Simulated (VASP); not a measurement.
# C64O (a cell with a defect) in VASP: notebook

Runs on C64O (a cell with a defect). Level: r2SCAN. Tasks: single point.

Everything below comes from runs of VASP 6.6.1. Logs are shortened: lines on timing, memory, paths and dates and some standing lists are left out, and cuts for length are marked.

### 1 The cell of the first run

The cell holds a defect, 65 atoms: a = 7.108 Å, b = 7.108 Å, c = 7.108 Å, α = 90.00°, β = 90.00°, γ = 90.00°.

### 2 Single point, r2SCAN

Input file POSCAR:

```
C64O
1.0
    7.1076060000      0.0000000000      0.0000000000
    0.0000000000      7.1076060000      0.0000000000
    0.0000000000      0.0000000000      7.1076060000
C O
64 1
Direct
    0.0028880000      0.0027060000      0.0003390000
    0.0038690000      0.0021770000      0.4988410000
    0.9979830000      0.5037690000      0.9944460000
    0.9935210000      0.5077520000      0.4962780000
    0.5021110000      0.9998610000      0.0019870000
    0.5137330000      0.9873780000      0.5040620000
    0.5007550000      0.4998880000      0.9993550000
    0.4985100000      0.4957450000      0.5000880000
    0.1261200000      0.1304670000      0.1277540000
    0.1300850000      0.1184790000      0.6328430000
    0.1222240000      0.6388030000      0.1126710000
    0.1273980000      0.6241070000      0.6225480000
    0.6269270000      0.1263060000      0.1255270000
    0.6318290000      0.1224590000      0.6283330000
    0.6241950000      0.6263690000      0.1242220000
    0.6259010000      0.6234730000      0.6234670000
    0.2509530000      0.2515990000      0.0011280000
    0.2836930000      0.2174920000      0.5336860000
    0.2509710000      0.7552960000      0.9949620000
    0.2512990000      0.7498210000      0.4995550000
    0.7496470000      0.2513910000      0.9975300000
    0.7515680000      0.2499610000      0.5003370000
    0.7509000000      0.7511560000      0.9990600000
    0.7518610000      0.7493930000      0.4983940000
    0.3729260000      0.3784330000      0.1241050000
    0.3873200000      0.3680930000      0.6400280000
    0.3764650000      0.8764890000      0.1256960000
    0.3796250000      0.8706730000      0.6272090000
    0.8676040000      0.3783920000      0.1169530000
    0.8771590000      0.3756010000      0.6227690000
    0.8758730000      0.8790150000      0.1240300000
    0.8784250000      0.8756220000      0.6236830000
    0.2538120000      0.0004160000      0.2546190000
    0.2538730000      0.9960590000      0.7542850000
    0.2402870000      0.5213480000      0.2310120000
    0.2523240000      0.4971640000      0.7501160000
    0.7518230000      0.0010370000      0.2498170000
    0.7549940000      0.9991610000      0.7510210000
    0.7469060000      0.5019110000      0.2477140000
    0.7512120000      0.4995370000      0.7481470000
    0.3954530000      0.1047940000      0.3860210000
    0.3785100000      0.1243560000      0.8793870000
    0.3716340000      0.6257700000      0.3725480000
    0.3763910000      0.6251900000      0.8745220000
    0.8761750000      0.1290970000      0.3739590000
    0.8780980000      0.1266950000      0.8751020000
    0.8720080000      0.6301630000      0.3724740000
    0.8752150000      0.6270760000      0.8713630000
    0.9861300000      0.2582260000      0.2388140000
    0.0036040000      0.2506410000      0.7491280000
    0.9991130000      0.7555590000      0.2466670000
    0.0026580000      0.7506160000      0.7478550000
    0.5022820000      0.2477760000      0.2533480000
    0.5092730000      0.2478770000      0.7585680000
    0.5005930000      0.7497200000      0.2497820000
    0.5023090000      0.7472000000      0.7503740000
    0.0925500000      0.4087560000      0.3426240000
    0.1259180000      0.3762910000      0.8747830000
    0.1267660000      0.8764160000      0.3750380000
    0.1278400000      0.8768230000      0.8744950000
    0.6251880000      0.3745910000      0.3753810000
    0.6286380000      0.3748320000      0.8766420000
    0.6313170000      0.8708860000      0.3753220000
    0.6271890000      0.8750900000      0.8754160000
    0.2352240000      0.3125860000      0.3905530000
```

Input file INCAR.step1:

```
SYSTEM = C64O
PREC = Accurate
ENCUT = 580
ISMEAR = -1
SIGMA = 0.05
LREAL = Auto
LASPH = .TRUE.
NELM = 120
NBANDS = 169
ISYM = -1
GGA = PE
ALGO = Normal
EDIFF = 1E-5
LWAVE = .TRUE.
LCHARG = .FALSE.
GGA_COMPAT = .FALSE.
```

Input file INCAR.step2:

```
SYSTEM = C64O
PREC = Accurate
ENCUT = 580
EDIFF = 1E-6
ISMEAR = -1
SIGMA = 0.05
LREAL = Auto
LASPH = .TRUE.
NELM = 120
ALGO = Normal
ISIF = 2
LWAVE = .FALSE.
LCHARG = .TRUE.
METAGGA = R2SCAN
LMIXTAU = .TRUE.
LELF = .TRUE.
LVHAR = .TRUE.
NBANDS = 169
ISYM = -1
ISTART = 1
GGA_COMPAT = .FALSE.
```

Input file KPOINTS:

```
explicit points
1
Reciprocal
  0.25000000   0.25000000   0.25000000 1
```

Potentials or basis: VASP PAW PBE potentials, release 64 (C, O).

Started as:

```bash
$ cat potpaw_PBE.64/C/POTCAR potpaw_PBE.64/O/POTCAR > POTCAR
$ cp INCAR.step1 INCAR
$ mpirun -np 1 vasp_std > vasp.out
$ cp INCAR.step2 INCAR
$ mpirun -np 1 vasp_std > vasp.out
```

OUTCAR:

```text
SYSTEM = C64O
   PREC = Accurate
   ENCUT = 580
   EDIFF = 1E-6
   ISMEAR = -1
   LREAL = Auto
   LASPH = .TRUE.
   NELM = 120
   ISIF = 2
   METAGGA = R2SCAN
   ISYM = -1
   ISTART = 1

 ion  position               nearest neighbor table
   1  0.003  0.003  0.000-  46 1.53  31 1.54  60 1.55   9 1.55
   2  0.004  0.002  0.499-  59 1.53  32 1.55  10 1.55  45 1.56
   3  0.998  0.504  0.994-  48 1.51  58 1.54  11 1.55  29 1.55
   4  0.994  0.508  0.496-  57 1.48  47 1.51  30 1.54  12 1.55
   5  0.502  1.000  0.002-  42 1.52  27 1.53  13 1.54  64 1.54
   6  0.514  0.987  0.504-  41 1.45  63 1.49  28 1.54  14 1.55
[... 26 lines left out ...]
  33  0.254  0.000  0.255-  59 1.52  27 1.54  41 1.56   9 1.58
  34  0.254  0.996  0.754-  60 1.50  10 1.51  42 1.55  28 1.55
  35  0.240  0.521  0.231-  11 1.45  57 1.54  43 1.56  25 1.58  65 1.87
  36  0.252  0.497  0.750-  58 1.53  26 1.54  44 1.55  12 1.56
  37  0.752  0.001  0.250-  31 1.53  13 1.54  63 1.54  45 1.55
  38  0.755  0.999  0.751-  14 1.51  32 1.54  46 1.54  64 1.54
  39  0.747  0.502  0.248-  15 1.52  29 1.54  61 1.55  47 1.55
  40  0.751  0.500  0.748-  16 1.53  48 1.54  30 1.54  62 1.54
  41  0.395  0.105  0.386-   6 1.45  18 1.54  33 1.56  53 1.58  65 1.87
  42  0.379  0.124  0.879-   5 1.52  54 1.54  17 1.55  34 1.55
  43  0.372  0.626  0.373-  20 1.52  55 1.54  35 1.56   8 1.58
  44  0.376  0.625  0.875-  56 1.53   7 1.54  19 1.54  36 1.55
  45  0.876  0.129  0.374-  22 1.53  49 1.54  37 1.55   2 1.56
  46  0.878  0.127  0.875-   1 1.53  38 1.54  50 1.54  21 1.54
  47  0.872  0.630  0.372-  24 1.50   4 1.51  39 1.55  51 1.55
[... 16 lines left out ...]
  64  0.627  0.875  0.875-  23 1.52  38 1.54   5 1.54  56 1.55
  65  0.235  0.313  0.391-  18 1.27  57 1.27  41 1.87  35 1.87

IMPORTANT INFORMATION: All symmetrisations will be switched off!
NOSYMM: (Re-)initialisation of all symmetry stuff for point group C_1.

----------------------------------------------------------------------------------------

                                     Primitive cell

  volume of cell :     359.0625

  direct lattice vectors                    reciprocal lattice vectors
     7.107606000  0.000000000  0.000000000     0.140694349  0.000000000  0.000000000
     0.000000000  7.107606000  0.000000000     0.000000000  0.140694349  0.000000000
     0.000000000  0.000000000  7.107606000     0.000000000  0.000000000  0.140694349

  length of vectors
     7.107606000  7.107606000  7.107606000     0.140694349  0.140694349  0.140694349

  position of ions in fractional coordinates (direct lattice)
     0.002888000  0.002706000  0.000339000
     0.003869000  0.002177000  0.498841000
     0.997983000  0.503769000  0.994446000
     0.993521000  0.507752000  0.496278000
     0.502111000  0.999861000  0.001987000
     0.513733000  0.987378000  0.504062000
[... 57 lines left out ...]
     0.627189000  0.875090000  0.875416000
     0.235224000  0.312586000  0.390553000

  ion indices of the primitive-cell ions
   primitive index   ion index
                 1           1
                 2           2
                 3           3
                 4           4
                 5           5
                 6           6
[... 57 lines left out ...]
                64          64
                65          65

----------------------------------------------------------------------------------------

 KPOINTS: explicit points

Read explicit list of k-points.

 Found      1 k-points:

 Following reciprocal coordinates:
            Coordinates               Weight
  0.250000  0.250000  0.250000      1.000000
   k-points           NKPTS =      1   k-points in BZ     NKDIM =      1   number of bands    NBANDS=    169
   number of dos      NEDOS =    301   number of ions     NIONS =     65
   total plane-waves  NPLWV = 175616
   dimension x,y,z NGX =    56 NGY =   56 NGZ =   56
   dimension x,y,z NGXF=   112 NGYF=  112 NGZF=  112
   ions per type =              64   1
   NGX,Y,Z   is equivalent  to a cutoff of  13.10, 13.10, 13.10 a.u.
   NGXF,Y,Z  is equivalent  to a cutoff of  26.20, 26.20, 26.20 a.u.
 SYSTEM =  C64O
   PREC   = accura    normal or accurate (medium, high low for compatibility)
   ISTART =      1    job   : 0-new  1-cont  2-samecut
   ICHARG =      0    charge: 1-file 2-atom 10-const
   ISPIN  =      1    spin polarized calculation?
   LNONCOLLINEAR =      F non collinear calculations
   LSORBIT =      F    spin-orbit coupling
   LASPH  =      T    aspherical Exc in radial PAW
   ENCUT  =  580.0 eV  42.63 Ry    6.53 a.u.  13.96 13.96 13.96*2*pi/ulx,y,z
   NELM   =    120;   NELMIN=  2; NELMDL=  0     # of ELM steps
   EDIFF  = 0.1E-05   stopping-criterion for ELM
   LREAL  =      T    real-space projection
   EDIFFG = 0.1E-04   stopping-criterion for IOM
   NSW    =      0    number of steps for IOM
   IBRION =     -1    ionic relax: 0-MD 1-quasi-New 2-CG
   NFREE  =      0    steps in history (QN), initial steepest desc. (CG)
   ISIF   =      2    stress and relaxation
   ISYM   =     -1    0-nonsym 1-usesym 2-fastsym
   POTIM  = 0.5000    time-step for ionic-motion
   TEBEG  =    0.0;   TEEND  =   0.0 temperature during run
   PSTRESS=    0.0 pullay stress
   NELECT =     262.0000    total number of electrons
   NUPDOWN=      -1.0000    fix difference up-down
   EMIN   =  10.00;   EMAX   =-10.00  energy-range for DOS
   EFERMI =   0.00;   METHOD = LEGACY
   ISMEAR =    -1;   SIGMA  =   0.05  broadening in eV -4-tet -1-fermi 0-gaus
   EFERMI_NEDOS =   21; number of points for ismear=-14 and -15
   IALGO  =     38    algorithm
   IMIX   =      4    mixing-type and parameters
     AMIX     =   0.40;   BMIX     =  1.00
     AMIX_MAG =   1.60;   BMIX_MAG =  1.00
  volume/ion in A,a.u.               =       5.52        37.28
  Fermi-wavevector in a.u.,A,eV,Ry     =   1.473845  2.785164 29.554849  2.172220
  Thomas-Fermi vector in A             =   2.588689
   LORBIT       =      0    0 simple, 1 ext, 2 COOP (PROOUT), +10 PAW based schemes
   METAGGA = R2SCAN    functional components
   LHFCALC =     F    Hartree Fock is set to
   AEXX    =    0.0000 exact exchange contribution
   IVDW    =     0    specifies the selected vdW correction
   LEPSILON=     F    determine dielectric tensor
   LRPA    =     F    only Hartree local field effects (RPA)
 non-spin polarized calculation
  energy-cutoff  :      580.00
  volume of cell :      359.06
 maximum number of plane-waves:     11407
 NGX is ok and might be reduce to    56

 number of electron     262.0000001 magnetization

 Free energy of the ion-electron system (eV)
  ---------------------------------------------------
  ext. energy  EPLUGINS =         0.00000000
  ---------------------------------------------------
  free energy    TOTEN  =      -627.36759025 eV

  energy without entropy =     -627.36759025  energy(sigma->0) =     -627.36759025

 E-fermi :  10.5758     XC(G=0): -14.4019

 val. band max:        9.3300456376   @ k =   0.2500   0.2500   0.2500
 cond. band min:      14.9462885976   @ k =   0.2500   0.2500   0.2500
 fundamental gap:      5.6162429600
 Fermi energy:        10.5758445672

 k-point     1 :       0.2500    0.2500    0.2500
  band No.  band energies     occupation
      1     -16.4449      2.00000
      2     -12.3271      2.00000
      3     -11.5276      2.00000
      4     -11.2661      2.00000
      5     -10.8373      2.00000
      6     -10.3391      2.00000
[... 135 lines left out ...]
    142      16.8105      0.00000
    143      16.9647      0.00000
 [bands above 143 left out]

------------------------ aborting loop because EDIFF is reached ----------------------------------------

  FORCE on cell =-STRESS in cart. coord.  units (eV):
  Direction    XX          YY          ZZ          XY          YZ          ZX
  --------------------------------------------------------------------------------------
  -------------------------------------------------------------------------------------
  Total       35.4195680     35.1209206     35.4270159    -24.9188901    -24.8094079     12.4633568
  in kB      158.0461082    156.7135102    158.0793416   -111.1908988   -110.7023772     55.6129041
  external PRESSURE =     157.6129866 kB  Pullay stress =       0.0000000 kB

 VOLUME and BASIS-vectors are now :
 -----------------------------------------------------------------------------
  energy-cutoff  :      580.00
  volume of cell :      359.06
      direct lattice vectors                 reciprocal lattice vectors
     7.107606000  0.000000000  0.000000000     0.140694349  0.000000000  0.000000000
     0.000000000  7.107606000  0.000000000     0.000000000  0.140694349  0.000000000
     0.000000000  0.000000000  7.107606000     0.000000000  0.000000000  0.140694349

 POSITION                                       TOTAL-FORCE (eV/Angst)
 -----------------------------------------------------------------------------------
      0.02053      0.01923      0.00241        -0.020586      0.025513      0.022841
      0.02750      0.01547      3.54557         0.010940     -0.003421      0.020074
      7.09327      3.58059      7.06813        -0.017049      0.036544     -0.011331
      7.06156      3.60890      3.52735         0.035950     -0.027988     -0.101332
      3.56881      7.10662      0.01412        -0.017082      0.031554      0.033637
      3.65141      7.01789      3.58267        -0.040026      0.044828     -0.123063
[... 57 lines left out ...]
      4.45781      6.21979      6.22211         0.010631     -0.032942     -0.011334
      1.67188      2.22174      2.77590        -0.232616      0.008677      0.236986
 -----------------------------------------------------------------------------------
    total drift:                                0.007029      0.001142      0.002949

  FREE ENERGIE OF THE ION-ELECTRON SYSTEM (eV)
  ---------------------------------------------------
  free  energy   TOTEN  =      -627.3675902521 eV

  energy  without entropy=     -627.3675902520  energy(sigma->0) =     -627.36759025
```

It took 4.2 min on 1 thread of Intel Xeon 6975P-C (Granite Rapids), shared host; peak memory 0.48 GiB.

Results:

* Free energy: -627.3676 eV
* Pressure: 15.8 GPa
* Largest force: 0.332 eV/Å
* Band gap on the k mesh: 5.62 eV

Forces on the atoms (eV/Å):
```
C   -0.021  0.026  0.023
C    0.011 -0.003  0.020
C   -0.017  0.037 -0.011
C    0.036 -0.028 -0.101
C   -0.017  0.032  0.034
C   -0.040  0.045 -0.123
C   -0.012  0.026  0.028
C    0.053  0.020  0.028
C   -0.008 -0.020 -0.061
C    0.104  0.020 -0.044
C    0.138 -0.043  0.022
C    0.003  0.000 -0.038
C   -0.011 -0.016 -0.010
C    0.030 -0.032 -0.002
C    0.000 -0.032 -0.007
C    0.000 -0.013 -0.015
C    0.002  0.025  0.031
C   -0.030  0.063 -0.110
C   -0.089  0.017  0.030
C    0.021 -0.008  0.022
C    0.006  0.079  0.025
C    0.022  0.009  0.024
C   -0.014  0.028  0.016
C   -0.001  0.018 -0.048
C   -0.003 -0.005 -0.088
C   -0.018 -0.103 -0.032
C   -0.002 -0.005 -0.030
C    0.016 -0.038 -0.004
C   -0.002 -0.106 -0.002
C   -0.012 -0.021 -0.033
C    0.017 -0.026  0.000
C   -0.004 -0.015 -0.018
C    0.011 -0.039  0.027
C   -0.075  0.004  0.033
C   -0.105  0.044 -0.018
C    0.008  0.008  0.035
C    0.010  0.014  0.010
C   -0.008  0.044  0.008
C   -0.006  0.025  0.007
C   -0.003  0.026  0.026
C    0.013 -0.034  0.095
C    0.020 -0.034 -0.007
C   -0.015  0.037 -0.020
C    0.019 -0.016 -0.030
C   -0.021 -0.004 -0.023
C    0.003 -0.031 -0.021
C   -0.015 -0.009  0.051
C    0.016 -0.041 -0.017
C    0.017  0.103  0.031
C    0.008  0.015  0.028
C   -0.007  0.034  0.001
C   -0.013  0.019  0.026
C    0.076 -0.003  0.015
C   -0.013  0.103  0.015
C    0.013  0.006  0.021
C   -0.026  0.024  0.011
C    0.121 -0.064  0.030
C    0.000 -0.016 -0.038
C   -0.009  0.007 -0.039
C    0.078 -0.022 -0.023
C   -0.024 -0.011 -0.027
C   -0.001 -0.078 -0.031
C   -0.006 -0.016  0.074
C    0.011 -0.033 -0.011
O   -0.233  0.009  0.237
```

Levels at points of the mesh, in eV from the valence-band top:
| k point | band 127 | band 128 | band 129 | band 130 | band 131 | band 132 | band 133 | band 134 | band 135 | band 136 |
| --- | --- | --- | --- | --- | --- | --- | --- | --- | --- | --- |
| (0.25, 0.25, 0.25) | -1.28 | -1.10 | -0.21 | -0.12 | 0.00 | 5.62 | 5.84 | 5.94 | 6.10 | 6.26 |

Caveat: the PAW data sets were made with another functional, which shifts forces and pressure a little.

### 3 Single point, r2SCAN

Edit POSCAR of step 2 so:

```diff
@@ -45,3 +45,3 @@
     0.7518230000      0.0010370000      0.2498170000
-    0.7549940000      0.9991610000      0.7510210000
+    0.7549940000      0.9991620000      0.7510210000
     0.7469060000      0.5019110000      0.2477140000
@@ -54,3 +54,3 @@
     0.8780980000      0.1266950000      0.8751020000
-    0.8720080000      0.6301630000      0.3724740000
+    0.8720080000      0.6301630000      0.3724730000
     0.8752150000      0.6270760000      0.8713630000
@@ -61,3 +61,3 @@
     0.5022820000      0.2477760000      0.2533480000
-    0.5092730000      0.2478770000      0.7585680000
+    0.5092730000      0.2478770000      0.7585690000
     0.5005930000      0.7497200000      0.2497820000
```

INCAR.step1 is that of step 2.

INCAR.step2 is that of step 2.

KPOINTS is that of step 2.

Potentials or basis: VASP PAW PBE potentials, release 64 (C, O).

Started as:

```bash
$ cat potpaw_PBE.64/C/POTCAR potpaw_PBE.64/O/POTCAR > POTCAR
$ cp INCAR.step1 INCAR
$ mpirun -np 1 vasp_std > vasp.out
$ cp INCAR.step2 INCAR
$ mpirun -np 1 vasp_std > vasp.out
```

Wall time 4.3 min (1 thread of Intel Xeon 6975P-C (Granite Rapids), shared host); peak memory 0.48 GiB.

Results (log left out):

- Free energy: -627.3676 eV
- Pressure: 15.8 GPa
- Largest force: 0.332 eV/Å
- Band gap on the k mesh: 5.62 eV

Forces in eV/Å, atoms in the order of the input:
```
C   -0.021  0.026  0.023
C    0.011 -0.003  0.020
C   -0.017  0.037 -0.011
C    0.036 -0.028 -0.101
C   -0.017  0.032  0.034
C   -0.040  0.045 -0.123
C   -0.012  0.026  0.028
C    0.053  0.020  0.029
C   -0.008 -0.020 -0.061
C    0.104  0.020 -0.044
C    0.138 -0.043  0.022
C    0.003  0.000 -0.038
C   -0.011 -0.016 -0.010
C    0.030 -0.032 -0.001
C    0.000 -0.032 -0.007
C    0.000 -0.013 -0.015
C    0.002  0.025  0.031
C   -0.030  0.063 -0.110
C   -0.089  0.017  0.030
C    0.021 -0.008  0.022
C    0.006  0.079  0.025
C    0.022  0.009  0.024
C   -0.014  0.028  0.016
C   -0.001  0.018 -0.048
C   -0.003 -0.005 -0.088
C   -0.018 -0.103 -0.032
C   -0.002 -0.005 -0.030
C    0.016 -0.038 -0.004
C   -0.002 -0.106 -0.002
C   -0.012 -0.021 -0.033
C    0.017 -0.026  0.000
C   -0.004 -0.014 -0.018
C    0.011 -0.039  0.027
C   -0.075  0.004  0.033
C   -0.105  0.044 -0.018
C    0.008  0.008  0.035
C    0.010  0.014  0.010
C   -0.008  0.044  0.008
C   -0.006  0.025  0.007
C   -0.003  0.026  0.026
C    0.013 -0.034  0.095
C    0.020 -0.034 -0.007
C   -0.015  0.037 -0.020
C    0.019 -0.016 -0.030
C   -0.021 -0.004 -0.023
C    0.003 -0.031 -0.021
C   -0.015 -0.009  0.051
C    0.016 -0.041 -0.017
C    0.017  0.103  0.031
C    0.008  0.015  0.028
C   -0.007  0.034  0.001
C   -0.013  0.019  0.026
C    0.076 -0.003  0.015
C   -0.013  0.103  0.014
C    0.013  0.006  0.021
C   -0.026  0.024  0.011
C    0.121 -0.064  0.030
C    0.000 -0.016 -0.038
C   -0.009  0.007 -0.039
C    0.078 -0.022 -0.023
C   -0.024 -0.011 -0.027
C   -0.001 -0.078 -0.031
C   -0.006 -0.016  0.074
C    0.011 -0.033 -0.011
O   -0.233  0.009  0.237
```

Stress tensor (GPa, compression positive):
```
 15.80 -11.12   5.56
-11.12  15.67 -11.07
  5.56 -11.07  15.81
```

Levels at points of the mesh, in eV from the valence-band top:
```csv
k point,band 127,band 128,band 129,band 130,band 131,band 132,band 133,band 134,band 135,band 136
"(0.25, 0.25, 0.25)",-1.28,-1.10,-0.21,-0.12,0.00,5.62,5.84,5.94,6.10,6.26
```

Caveat: the PAW data sets were made with another functional, which shifts forces and pressure a little.
